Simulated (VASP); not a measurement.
Wanted: the native input for a VASP 6.6.1 run.

| Item | Value |
| --- | --- |
| Task | single point |
| Functional | PBE |
| Potentials or basis | VASP PAW PBE potentials, release 64 (Ac, As) |
| Cutoff | 500 eV |
| k mesh | 8 × 8 × 8 |
| Occupations | gaussian, width 0.05 eV |
| Spin | no spin polarisation |
| Dipole correction | no |
| Further INCAR settings | ALGO = Normal; EDIFF = 1e-06; NBANDS = 15 |

The structure of AcAs lies in POSCAR:

```
AcAs
1.0
    0.0000000000      3.5263467533      3.5263467533
    3.5263467533      0.0000000000      3.5263467533
    3.5263467533      3.5263467533      0.0000000000
Ac As
1 1
Direct
    0.0000000000      0.0000000000      0.0000000000
    0.2500000000      0.2500000000      0.2500000000
```

These files were run (other wordings do the same):

INCAR

```
PREC = Accurate
ENCUT = 500
EDIFF = 1E-6
ISMEAR = 0
SIGMA = 0.05
LREAL = F
LASPH = T
NELM = 200
ALGO = Normal
ISIF = 2
LWAVE = F
LCHARG = T
GGA = PE
LELF = T
LVHAR = T
NBANDS = 15
GGA_COMPAT = F
LMAXMIX = 6
```

KPOINTS

```
regular mesh
0
Gamma
  8 8 8
```

Potentials or basis: VASP PAW PBE potentials, release 64 (Ac, As).

Run with:

```sh
$ cat potpaw_PBE.64/Ac/POTCAR potpaw_PBE.64/As/POTCAR > POTCAR
$ mpirun -np 1 vasp_std > vasp.out
```

Results of the run:

| Item | Value |
| --- | --- |
| Pressure | 0.0 GPa |
| Band gap on the k mesh | 1.10 eV (least direct gap 1.47 eV) |

Caveat: spin-orbit coupling is left out, which moves the levels of the heavy elements.

Wall time 53 s on 1 thread of Intel Xeon 8259CL, on a shared host, peak memory 0.24 GiB.
